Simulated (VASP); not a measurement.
# TiS2 in VASP: single point with PBE+D3(BJ)

Aim: the single point of TiS2 with PBE+D3(BJ).

Everything below comes from runs of VASP 6.6.1. Logs are shortened: lines on timing, memory, paths and dates and some standing lists are left out, and cuts for length are marked.

**1. The cell of the first run**

The cell holds a slab with vacuum, 3 atoms: a = 3.330 Å, b = 3.330 Å, c = 25.660 Å, α = 90.00°, β = 90.00°, γ = 120.00°.

**2. Single point, PBE+D3(BJ)**

Contents of INCAR:

```
PREC     = Accurate       # precision mode
ENCUT    = 400            # plane-wave cutoff, eV
EDIFF    = 1E-6           # SCF threshold, eV
ISMEAR   = 0              # smearing method
SIGMA    = 0.04           # smearing width, eV
LREAL    = F              # projectors in reciprocal space
LASPH    = T              # aspherical terms in the spheres
NELM     = 120            # most SCF steps
ALGO     = Normal         # electronic algorithm
ISIF     = 2              # what is computed and relaxed
LWAVE    = F              # write WAVECAR
LCHARG   = F              # write CHGCAR
LDIPOL   = T            
IDIPOL   = 3            
DIPOL    = 0.5 0.5 0.358
GGA      = PE             # functional
IVDW     = 12             # dispersion correction
NBANDS   = 19             # bands
GGA_COMPAT= F            
NELMDL   = -8
```

Contents of KPOINTS:

```
regular mesh
0
Gamma
  12 12 1
```

Contents of POSCAR:

```
TiS2
1.0
    3.3300418973      0.0000000000      0.0000000000
   -1.6650209486      2.8839008787      0.0000000000
    0.0000000000      0.0000000000     25.6600000000
S Ti
2 1
Direct
    0.3333333333      0.6666666667      0.3017041890
    0.6666666667      0.3333333333      0.4143952941
    0.0000000000      0.0000000000      0.3580944197
```

Potentials or basis: VASP PAW PBE potentials, release 64 (S, Ti_sv).

The run is started by

```bash
$ cat potpaw_PBE.64/S/POTCAR potpaw_PBE.64/Ti_sv/POTCAR > POTCAR
$ mpirun -np 1 vasp_std > vasp.out
```

OUTCAR:

```text
PREC = Accurate
   ENCUT = 400
   EDIFF = 1E-6
   ISMEAR = 0
   LREAL = F
   LASPH = T
   NELM = 120
   ISIF = 2
   GGA = PE
   IVDW = 12
   NELMDL = -8
 IVDW          = 12

 ion  position               nearest neighbor table
   1  0.333  0.667  0.302-   3 2.41   3 2.41   3 2.41
   2  0.667  0.333  0.414-   3 2.40   3 2.40   3 2.40
   3  0.000  0.000  0.358-   2 2.40   2 2.40   2 2.40   1 2.41   1 2.41   1 2.41

  LATTYP: Found a hexagonal cell.
 ALAT       =     3.3300418973
 C/A-ratio  =     7.7056087555

  Lattice vectors:

 A1 = (   3.3300418973,   0.0000000000,   0.0000000000)
 A2 = (  -1.6650209486,   2.8839008787,   0.0000000000)
 A3 = (   0.0000000000,   0.0000000000,  25.6600000000)

Analysis of symmetry for initial positions (statically):
=====================================================================
 Subroutine PRICEL returns:
 Original cell was already a primitive cell.

 Routine SETGRP: Setting up the symmetry group for a
 hexagonal supercell.

 Subroutine GETGRP returns: Found  6 space group operations
 (whereof  6 operations were pure point group operations)
 out of a pool of 24 trial point group operations.

The static configuration has the point symmetry C_3v.

Analysis of symmetry for dynamics (positions and initial velocities):
=====================================================================
 Subroutine PRICEL returns:
 Original cell was already a primitive cell.

 Routine SETGRP: Setting up the symmetry group for a
 hexagonal supercell.

 Subroutine GETGRP returns: Found  6 space group operations
 (whereof  6 operations were pure point group operations)
 out of a pool of 24 trial point group operations.

The dynamic configuration has the point symmetry C_3v.

 Subroutine INISYM returns: Found  6 space group operations
 (whereof  6 operations are pure point group operations),
 and found     1 'primitive' translations

----------------------------------------------------------------------------------------

                                     Primitive cell

  volume of cell :     246.4261

  direct lattice vectors                    reciprocal lattice vectors
     3.330041897  0.000000000  0.000000000     0.300296522  0.173376278  0.000000000
    -1.665020949  2.883900879  0.000000000     0.000000000  0.346752556  0.000000000
     0.000000000  0.000000000 25.660000000     0.000000000  0.000000000  0.038971161

  length of vectors
     3.330041897  3.330041897 25.660000000     0.346752556  0.346752556  0.038971161

  position of ions in fractional coordinates (direct lattice)
     0.333333333  0.666666667  0.301704189
     0.666666667  0.333333333  0.414395294
     0.000000000  0.000000000  0.358094420

  ion indices of the primitive-cell ions
   primitive index   ion index
                 1           1
                 2           2
                 3           3

----------------------------------------------------------------------------------------

 KPOINTS: regular mesh

Automatic generation of k-mesh.
 Grid dimensions read from file:
 generate k-points for:   12   12    1

 Generating k-lattice:

  Cartesian coordinates                     Fractional coordinates (reciprocal lattice)
     0.025024710  0.014448023  0.000000000     0.083333333  0.000000000  0.000000000
     0.000000000  0.028896046  0.000000000     0.000000000  0.083333333  0.000000000
     0.000000000  0.000000000  0.038971161     0.000000000  0.000000000  1.000000000

  Length of vectors
     0.028896046  0.028896046  0.038971161

  Shift w.r.t. Gamma in fractional coordinates (k-lattice)
     0.000000000  0.000000000  0.000000000

 Subroutine IBZKPT returns following result:
 ===========================================

 Found     19 irreducible k-points:

 Following reciprocal coordinates:
            Coordinates               Weight
  0.000000  0.000000  0.000000      1.000000
  0.083333 -0.000000  0.000000      6.000000
  0.166667  0.000000  0.000000      6.000000
  0.250000  0.000000  0.000000      6.000000
  0.333333 -0.000000  0.000000      6.000000
  0.416667 -0.000000  0.000000      6.000000
[... 11 lines left out ...]
  0.333333  0.250000  0.000000     12.000000
  0.333333  0.333333  0.000000      2.000000
   k-points           NKPTS =     19   k-points in BZ     NKDIM =     19   number of bands    NBANDS=     19
   number of dos      NEDOS =    301   number of ions     NIONS =      3
   total plane-waves  NPLWV =  96768
   dimension x,y,z NGX =    24 NGY =   24 NGZ =  168
   dimension x,y,z NGXF=    48 NGYF=   48 NGZF=  336
   ions per type =               2   1
   NGX,Y,Z   is equivalent  to a cutoff of  11.98, 11.98, 10.88 a.u.
   NGXF,Y,Z  is equivalent  to a cutoff of  23.96, 23.96, 21.77 a.u.
 SYSTEM =  unknown system
   PREC   = accura    normal or accurate (medium, high low for compatibility)
   ISTART =      0    job   : 0-new  1-cont  2-samecut
   ICHARG =      2    charge: 1-file 2-atom 10-const
   ISPIN  =      1    spin polarized calculation?
   LNONCOLLINEAR =      F non collinear calculations
   LSORBIT =      F    spin-orbit coupling
   LASPH  =      T    aspherical Exc in radial PAW
   ENCUT  =  400.0 eV  29.40 Ry    5.42 a.u.   5.43  5.43 41.84*2*pi/ulx,y,z
   NELM   =    120;   NELMIN=  2; NELMDL= -8     # of ELM steps
   EDIFF  = 0.1E-05   stopping-criterion for ELM
   LREAL  =      F    real-space projection
   EDIFFG = 0.1E-04   stopping-criterion for IOM
   NSW    =      0    number of steps for IOM
   IBRION =     -1    ionic relax: 0-MD 1-quasi-New 2-CG
   NFREE  =      0    steps in history (QN), initial steepest desc. (CG)
   ISIF   =      2    stress and relaxation
   ISYM   =      2    0-nonsym 1-usesym 2-fastsym
   POTIM  = 0.5000    time-step for ionic-motion
   TEBEG  =    0.0;   TEEND  =   0.0 temperature during run
   PSTRESS=    0.0 pullay stress
   NELECT =      24.0000    total number of electrons
   NUPDOWN=      -1.0000    fix difference up-down
   EMIN   =  10.00;   EMAX   =-10.00  energy-range for DOS
   EFERMI =   0.00;   METHOD = LEGACY
   ISMEAR =     0;   SIGMA  =   0.04  broadening in eV -4-tet -1-fermi 0-gaus
   EFERMI_NEDOS =   21; number of points for ismear=-14 and -15
   IALGO  =     38    algorithm
   IMIX   =      4    mixing-type and parameters
     AMIX     =   0.40;   BMIX     =  1.00
     AMIX_MAG =   1.60;   BMIX_MAG =  1.00
  volume/ion in A,a.u.               =      82.14       554.32
  Fermi-wavevector in a.u.,A,eV,Ry     =   0.753210  1.423361  7.718939  0.567326
  Thomas-Fermi vector in A             =   1.850598
   LORBIT       =      0    0 simple, 1 ext, 2 COOP (PROOUT), +10 PAW based schemes
   GGA     = PE    functional components
   LHFCALC =     F    Hartree Fock is set to
   AEXX    =    0.0000 exact exchange contribution
   IVDW    =    12    specifies the selected vdW correction
   LEPSILON=     F    determine dielectric tensor
   LRPA    =     F    only Hartree local field effects (RPA)
 non-spin polarized calculation
 Gauss-broadening in eV      SIGMA  =   0.04
  energy-cutoff  :      400.00
  volume of cell :      246.43
 maximum number of plane-waves:      4551
 NGX is ok and might be reduce to    24
   NGX = 11   NGY = 11   NGZ = 83

 dipolmoment           0.000000      0.000000      0.000191 electrons x Angstroem

 number of electron      24.0000001 magnetization

 dipolmoment           0.000000      0.000000     -0.000321 electrons x Angstroem

 Free energy of the ion-electron system (eV)
  ---------------------------------------------------
  ext. energy  EPLUGINS =         0.00000000
  ---------------------------------------------------
  free energy    TOTEN  =       -19.91369172 eV

  energy without entropy =      -19.91299140  energy(sigma->0) =      -19.91334156

 E-fermi :  -3.1273     XC(G=0):  -2.7200

 val. band max:       -3.1322225725   @ k =   0.5000   0.0000   0.0000
 cond. band min:      -3.0803277507   @ k =   0.4167  -0.0000   0.0000
 fundamental gap:      0.0518948218
 Fermi energy:        -3.1272612320

 k-point     1 :       0.0000    0.0000    0.0000
  band No.  band energies     occupation
      1     -60.6566      2.00000
      2     -36.9031      2.00000
      3     -36.8393      2.00000
      4     -36.8393      2.00000
      5     -16.8197      2.00000
      6     -15.6294      2.00000
[... 11 lines left out ...]
     18       2.0802      0.00000
     19       2.2590      0.00000

 k-point     2 :       0.0833   -0.0000    0.0000
  band No.  band energies     occupation
      1     -60.6555      2.00000
      2     -36.9008      2.00000
      3     -36.8505      2.00000
      4     -36.8418      2.00000
      5     -16.7321      2.00000
      6     -15.5962      2.00000
[... 11 lines left out ...]
     18       2.2289      0.00000
     19       2.3889      0.00000

 k-point     3 :       0.1667    0.0000    0.0000
  band No.  band energies     occupation
      1     -60.6524      2.00000
      2     -36.8948      2.00000
      3     -36.8807      2.00000
      4     -36.8487      2.00000
      5     -16.4814      2.00000
      6     -15.5032      2.00000
[... 11 lines left out ...]
     18       2.6181      0.00000
     19       2.7629      0.00000

 k-point     4 :       0.2500    0.0000    0.0000
  band No.  band energies     occupation
      1     -60.6482      2.00000
      2     -36.9221      2.00000
      3     -36.8861      2.00000
      4     -36.8581      2.00000
      5     -16.1068      2.00000
      6     -15.3688      2.00000
[... 11 lines left out ...]
     18       3.1560      0.00000
     19       3.3402      0.00000

 k-point     5 :       0.3333   -0.0000    0.0000
  band No.  band energies     occupation
      1     -60.6440      2.00000
      2     -36.9628      2.00000
      3     -36.8777      2.00000
      4     -36.8674      2.00000
      5     -15.6867      2.00000
      6     -15.2187      2.00000
[... 11 lines left out ...]
     18       3.4234      0.00000
     19       4.0939      0.00000
[... 224 lines left out ...]
      2     -36.9891      2.00000
      3     -36.9027      2.00000
      4     -36.8675      2.00000
      5     -15.1317      2.00000
      6     -14.9691      2.00000
[... 11 lines left out ...]
     18       4.0727      0.00000
     19       4.1937      0.00000

 k-point    17 :       0.2500    0.2500    0.0000
  band No.  band energies     occupation
      1     -60.6398      2.00000
      2     -36.9718      2.00000
      3     -36.9087      2.00000
      4     -36.8694      2.00000
      5     -15.2055      2.00000
      6     -15.0692      2.00000
[... 11 lines left out ...]
     18       4.3747      0.00000
     19       4.6010      0.00000

 k-point    18 :       0.3333    0.2500    0.0000
  band No.  band energies     occupation
      1     -60.6383      2.00000
      2     -36.9731      2.00000
      3     -36.9256      2.00000
      4     -36.8664      2.00000
      5     -15.0389      2.00000
      6     -14.9789      2.00000
[... 11 lines left out ...]
     18       4.4907      0.00000
     19       4.7330      0.00000

 k-point    19 :       0.3333    0.3333    0.0000
  band No.  band energies     occupation
      1     -60.6377      2.00000
      2     -36.9527      2.00000
      3     -36.9526      2.00000
      4     -36.8653      2.00000
      5     -14.9658      2.00000
      6     -14.9587      2.00000
[... 11 lines left out ...]
     18       4.5428      0.00000
     19       5.2191      0.00000

------------------------ aborting loop because EDIFF is reached ----------------------------------------

 vacuum level on the upper side and lower side of the slab       (xc-potential included)        -0.012        -0.006

 Edisp (eV)   -0.85095

 E8    (eV) :    -0.3700

  FORCE on cell =-STRESS in cart. coord.  units (eV):
  Direction    XX          YY          ZZ          XY          YZ          ZX
  --------------------------------------------------------------------------------------
  -------------------------------------------------------------------------------------
  Total       0.67467     0.67467     0.00875     0.00000    -0.00000    -0.00000
  in kB       4.38644     4.38644     0.05692     0.00000    -0.00000    -0.00000
  external pressure =        2.94 kB  Pullay stress =        0.00 kB

 VOLUME and BASIS-vectors are now :
 -----------------------------------------------------------------------------
  energy-cutoff  :      400.00
  volume of cell :      246.43
      direct lattice vectors                 reciprocal lattice vectors
     3.330041897  0.000000000  0.000000000     0.300296522  0.173376278  0.000000000
    -1.665020949  2.883900879  0.000000000     0.000000000  0.346752556  0.000000000
     0.000000000  0.000000000 25.660000000     0.000000000  0.000000000  0.038971161

 POSITION                                       TOTAL-FORCE (eV/Angst)
 -----------------------------------------------------------------------------------
     -0.00000      1.92260      7.74173         0.000000      0.000000     -0.030077
      1.66502      0.96130     10.63338         0.000000      0.000000      0.047665
      0.00000      0.00000      9.18870        -0.000000      0.000000     -0.017588
 -----------------------------------------------------------------------------------
    total drift:                               -0.000000     -0.000000     -0.000170

  FREE ENERGIE OF THE ION-ELECTRON SYSTEM (eV)
  ---------------------------------------------------
  free  energy   TOTEN  =       -20.7646412403 eV

  energy  without entropy=      -20.7639409194  energy(sigma->0) =      -20.76429108

 vacuum level on the upper side and lower side of the slab         2.572         2.579
```

Run time: 2.7 min. Hardware: 1 thread of Intel Xeon 8259CL, shared host; peak memory 0.32 GiB.

Results:

```
Free energy                : -20.7646 eV
Largest force              : 0.048 eV/Å
Band gap on the k mesh     : zero (bands 12 and 13 overlap by 0.22 eV)
Dispersion energy per atom : -0.284 eV
```

Forces on the atoms (eV/Å):
```
S    0.000  0.000 -0.030
S    0.000  0.000  0.048
Ti   0.000  0.000 -0.018
```

The gap in the log of VASP goes by the Fermi energy; the results here count the filled bands.